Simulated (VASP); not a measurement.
Write the native input for VASP 6.6.1 that does the following.

| Item | Value |
| --- | --- |
| Task | molecular dynamics |
| Functional | PBE |
| Dispersion | D3(BJ) |
| Potentials or basis | VASP PAW PBE potentials, release 64 (Cl, H) |
| Cutoff | 350 eV |
| k mesh | 1 × 1 × 1 |
| Occupations | fermi-dirac, width 0.05 eV |
| Spin | no spin polarisation |
| Dipole correction | no |
| Further INCAR settings | PREC = Normal; ALGO = Normal; EDIFF = 1e-05; ISYM = 0; MAXMIX = 40; IBRION = 0; POTIM = 0.5; NSW = 40 |

The structure of HCl lies in POSCAR:

```
HCl
1.0
    7.4168600000      0.0000000000      0.0000000000
    0.0000000000      7.4168600000      0.0000000000
    0.0000000000      0.0000000000      7.4168600000
Cl H
8 8
Direct
    0.1766694200      0.2946972600      0.5057203400
    0.4825884100     -0.0078279500      0.8210017000
    1.0247165500      0.8134596600      0.6345445500
    0.8558617300      0.4050981000      0.9244467900
    0.6117836500      0.1550028000      0.2858895500
    0.3473916000      0.5878452800      0.1558514600
    0.0697720900      0.9787237200      0.1122955800
    0.6007684900      0.5973526000      0.5744333500
    0.2026383000      0.4321653600      0.3985722200
    0.5258499600      0.0963159200      0.9565870400
    0.8566402300      0.7674280800      0.6058149700
    0.9658323200      0.3949259000      0.7882975000
    0.4658406200      0.1942412200      0.3753736400
    0.2582043600      0.7412746400      0.1466953500
    0.0637516300      0.9423998300     -0.0597843500
    0.6539100500      0.5318573000      0.7303382900
```

These files were run (other wordings do the same):

INCAR

```
  PREC = Normal
  ENCUT = 350
  EDIFF = 1E-5
  ISMEAR = -1
  SIGMA = 0.05
  LREAL = False
  LASPH = True
  NELM = 120
  ALGO = Normal
  ISIF = 2
  LWAVE = False
  LCHARG = False
  GGA = PE
  IVDW = 12
  IBRION = 0
  NSW = 40
  POTIM = 0.5
  TEBEG = 500.0
  TEEND = 500.0
  ISYM = 0
  NELMIN = 4
  RANDOM_SEED = 5574 0 0
  MDALGO = 3
  LANGEVIN_GAMMA = 20 20
  GGA_COMPAT = False
  MAXMIX = 40
```

KPOINTS

```
regular mesh
0
Gamma
  1 1 1
```

Potentials or basis: VASP PAW PBE potentials, release 64 (Cl, H).

The run is started by

```sh
$ cat potpaw_PBE.64/Cl/POTCAR potpaw_PBE.64/H/POTCAR > POTCAR
$ mpirun -np 1 vasp_gam > vasp.out
```

Results of the run:

```
Dispersion energy per atom : -0.061 eV
```

Caveat: the k points lie up to 0.85 Å⁻¹ apart, too coarse for converged energies, forces and pressures.

Run time: 2 min on 1 thread of Intel Xeon 8481C, on a shared host, peak memory 0.23 GiB.
